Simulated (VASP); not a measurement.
# Zr12H (a cell with a defect): single point with PBEsol

System: Zr12H (a cell with a defect).

```
CELL_PARAMETERS angstrom
6.46000 0.00000 0.00000
-4.84500 8.39179 0.00000
0.00000 0.00000 5.14539
ATOMIC_POSITIONS crystal
Zr 0.00019 0.00024 0.99500
Zr 0.16106 0.21714 0.49287
Zr 0.00145 0.32998 0.99257
Zr 0.18224 0.55957 0.50483
Zr 0.00728 0.67368 0.99422
Zr 0.16695 0.89139 0.49725
Zr 0.49895 0.99814 0.99912
Zr 0.65904 0.21038 0.49950
Zr 0.49390 0.32945 0.99004
Zr 0.65780 0.55851 0.50168
Zr 0.50412 0.67149 0.00299
Zr 0.66710 0.88726 0.50135
H 0.83403 0.44569 0.08174
```

| Quantity | Value |
| --- | --- |
| Program | VASP 6.6.1 |
| Task | single point |
| Functional | PBEsol |
| Potentials or basis | VASP PAW PBE potentials, release 64 (Zr_sv, H) |
| Cutoff | 520 eV |
| k mesh | 3 × 2 × 3 |
| Occupations | gaussian, width 0.05 eV |
| Spin | no spin polarisation |
| Dipole correction | no |
| Further INCAR settings | ALGO = Normal; EDIFF = 1e-07; NBANDS = 84 |

```
Pressure               : -1.3 GPa
Largest force          : 0.369 eV/Å
Band gap on the k mesh : zero (an odd number of electrons rules out a gap without spin polarisation)
```

Forces in eV/Å, atoms in the order of the input:
```
Zr   0.003  0.002 -0.051
Zr   0.001  0.002 -0.069
Zr  -0.004 -0.006 -0.070
Zr   0.015 -0.010  0.011
Zr  -0.003  0.000 -0.068
Zr   0.002 -0.008 -0.045
Zr  -0.008  0.009 -0.009
Zr   0.004 -0.011 -0.002
Zr  -0.006  0.003 -0.078
Zr   0.003 -0.001  0.006
Zr   0.005  0.001  0.002
Zr  -0.001 -0.001  0.004
H   -0.011  0.020  0.368
```

Stress tensor (GPa, compression positive):
```
-1.60  0.06  0.03
 0.06 -1.15  0.14
 0.03  0.14 -1.23
```

Levels at points of the mesh, in eV from the Fermi level:
```
           k point  band 68  band 69  band 70  band 71  band 72  band 73  band 74  band 75  band 76  band 77
(0.00, 0.00, 0.00)    -0.69    -0.41    -0.27     0.08     0.34     0.38     0.54     0.74     0.76     0.79
(0.00, 0.50, 0.00)    -0.33    -0.21    -0.08    -0.01     0.01     0.09     0.36     0.50     0.56     0.64
```

Run time: 5.2 min on 1 thread of AMD EPYC 9R14 (Zen 4), with other jobs on the host, peak memory 0.39 GiB.

Caveat: the k points lie up to 0.41 Å⁻¹ apart, too coarse for converged energies and pressures of a metal; the PAW data sets were made with another functional, which shifts forces and pressure a little.
